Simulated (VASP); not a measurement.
Here is a VASP 6.6.1 calculation.

INCAR

```
PREC = Accurate
ENCUT = 520
EDIFF = 1E-7
ISMEAR = 1
SIGMA = 0.1
LREAL = F
LASPH = T
NELM = 100
ALGO = Normal
ISIF = 2
LWAVE = F
LCHARG = F
GGA = PE
NBANDS = 46
```

KPOINTS

```
Automatic mesh
0
Gamma
  3 3 3
```

File POSCAR:

```
Co4Si8H
1.0
    5.3602887400      0.0000000000      0.0000000000
    0.0000000000      5.3602887400      0.0000000000
    0.0000000000      0.0000000000      5.3602887400
Co Si H
4 8 1
Direct
   -0.0039405757     -0.0005139390     -0.0000209427
   -0.0326486820      0.4995065822      0.5000517922
    0.4864487785     -0.0004900098      0.4999974827
    0.4864324832      0.4995009452      0.0000359633
    0.2356354581      0.2512714989      0.7481753209
    0.2355816909      0.7476333716      0.2518271603
    0.7357062577      0.2385550035      0.2391043641
    0.7356882479      0.7604409530      0.7609874616
    0.2353199258      0.2513795745      0.2518760565
    0.2353906054      0.7476928010      0.7481719264
    0.7354042254      0.2385404899      0.7610412729
    0.7353963386      0.7604992669      0.2390803335
    0.6930711286      0.4995862036      0.5003685453
```

Potentials or basis: VASP PAW PBE potentials, release 64 (Co, Si, H).

Launch:

```console
$ cat potpaw_PBE.64/Co/POTCAR potpaw_PBE.64/Si/POTCAR potpaw_PBE.64/H/POTCAR > POTCAR
$ mpirun -np 1 vasp_std > vasp.out
```

Question: What does it give for the band gap on the k mesh?

Answer: Zero (an odd number of electrons rules out a gap without spin polarisation).

Question: Predict the largest force.

Answer: 0.071 eV/Å.

Question: What does it give for the pressure?

Answer: 2.9 GPa.

Forces in eV/Å, atoms in the order of the input:
```
Co   0.007  0.001  0.003
Co   0.071  0.000 -0.001
Co   0.000  0.000  0.000
Co   0.001 -0.001  0.001
Si   0.000  0.003 -0.001
Si   0.001 -0.001  0.002
Si  -0.014 -0.003 -0.004
Si  -0.015  0.004  0.003
Si   0.008  0.001  0.001
Si   0.006 -0.002 -0.001
Si  -0.007 -0.004  0.002
Si  -0.006  0.003 -0.004
H   -0.052 -0.001 -0.002
```

Caveat: the k points lie up to 0.39 Å⁻¹ apart, too coarse for converged energies and pressures of a metal; the run has no spin polarisation. Spin polarisation is off, so any magnetic state and its effect on volume and gap are missing.

Run time: the PBE single point behind this (13 atoms in its input) took 1.9 min of wall time on one MPI rank of AMD EPYC 9R45 (Zen 5). The host was shared with other jobs, which can slow a run.
